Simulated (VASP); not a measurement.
Crystal: ZnO (zincite).

```
Zn O
1.0
     3.24931    0.00000    0.00000
    -1.62465    2.81398    0.00000
     0.00000    0.00000    5.20571
Zn O
2 2
Direct
  0.33311 0.68548 0.52760
  0.62681 0.35250 0.00673
  0.69612 0.35684 0.39066
  0.30975 0.66323 0.86992
```

```yaml
Program: VASP 6.6.1
Task: relaxation of the atoms
Functional: PBE
Potentials_or_basis: VASP PAW PBE potentials, release 64 (Zn, O)
Cutoff: 520 eV
k_mesh: 6 × 6 × 4
Occupations: gaussian, width 0.01 eV
Spin: no spin polarisation
```

At the start: pressure 8.9 GPa; volume 11.90 Å³/atom.

Where does the relaxation end?

Over 18 steps the energy falls by 84.9 meV/atom; space group P6_3mc (No. 186, to 0.05 Å).

Step by step:
```tsv
step	energy change (eV)	largest force (eV/Å)	pressure (GPa)
1	0.0000	2.9946	8.91
2	-0.2837	0.6767	6.28
3	-0.3091	0.4885	5.98
4	-0.3092	0.4889	5.99
5	-0.3291	0.1874	5.84
6	-0.3310	0.1113	5.82
7	-0.3324	0.0758	5.83
8	-0.3331	0.1085	5.86
9	-0.3342	0.0983	5.87
10	-0.3366	0.0776	5.96
11	-0.3380	0.1531	5.95
12	-0.3389	0.1081	5.96
13	-0.3395	0.0548	5.96
14	-0.3395	0.0374	5.94
15	-0.3395	0.0351	5.94
16	-0.3396	0.0225	5.94
17	-0.3397	0.0150	5.93
18	-0.3397	0.0089	5.95
```

Final structure:
```xyz
4
Lattice="3.2493 0.0000 0.0000 -1.6247 2.8140 0.0000 0.0000 0.0000 5.2057" Properties=species:S:1:pos:R:3 pbc="T T T"
Zn   -0.0532    1.9156    2.6458
Zn    1.5755    0.9799    0.0427
O     1.5709    0.9780    2.0265
O    -0.0494    1.9178    4.6289
```

Run time: the PBE relaxation behind this (4 atoms in its input) needed 9.3 min (wall time) on one NVIDIA H100 GPU, with one MPI rank of AMD EPYC 7R13 (Zen 3). Launch command: `mpirun -np 1 vasp_std > vasp.out`. The host and GPU were shared with other jobs.
